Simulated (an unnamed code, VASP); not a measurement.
Two plane-wave programs on Be2Co

```xyz
6
Lattice="0.0010 0.0238 -2.4098 1.7849 -3.0640 0.0295 -5.3112 -3.0389 0.0324" Properties=species:S:1:pos:R:3 pbc="T T T"
Be   -3.5641   -4.1896   -1.1496
Be   -1.6883   -0.9544   -1.1133
Be   -3.4436   -1.9572   -1.1517
Be   -0.0162   -2.1181   -1.2628
Co   -1.8173   -2.9980   -0.0019
Co   -0.0691    0.0719   -0.0152
```

Change from the starting cell: cell x2, atoms moved at random (sigma 0.1 Å) and cell strained at random (1.5 %), then relaxed without symmetry.

Alike in both runs: task relaxation of cell and atoms; functional PBE; k mesh 8 × 6 × 4; occupations gaussian, width 0.2 eV; no spin polarisation.

|  | VASP | unnamed code |
| --- | --- | --- |
| version | VASP 6.6.1 | unnamed code |
| potentials or method | VASP PAW PBE potentials, release 64 (Be, Co), cutoff 600 eV | scalar-relativistic, plane waves, PAW |
| valence electrons in the cell | 26 | 42 |

VASP gave:

* gap on the k mesh at the Fermi level, each at its own relaxed structure (eV): none
* relaxed volume (Å³/atom): 8.46
* relaxed length of the cell vector where the two differ most (Å): 2.390

Question: Which values does the unnamed code return?

Answer: gap on the k mesh at the Fermi level, each at its own relaxed structure (eV): none; relaxed volume (Å³/atom): 8.46; relaxed length of the cell vector where the two differ most (Å): 2.389.

A gap of «none» marks a metal or a gap that the smearing closes. VASP's potentials hold 26 valence electrons a cell and the unnamed code's 42, so a difference there can come from the potentials and not from the codes.

How long it took:

- unnamed code: 68 s of wall time on 1 thread of an Arm Neoverse V2, started by `dft run input.yaml --threads 1 --pin off --max-ram 2560MiB --backend cpu --events-out ev --progress --plain --runs-dir out`.

Each time is that of a single run on a shared host, so it is rough. The unnamed code's time covers its whole relaxation, of 5 steps. The unnamed code was a development build.
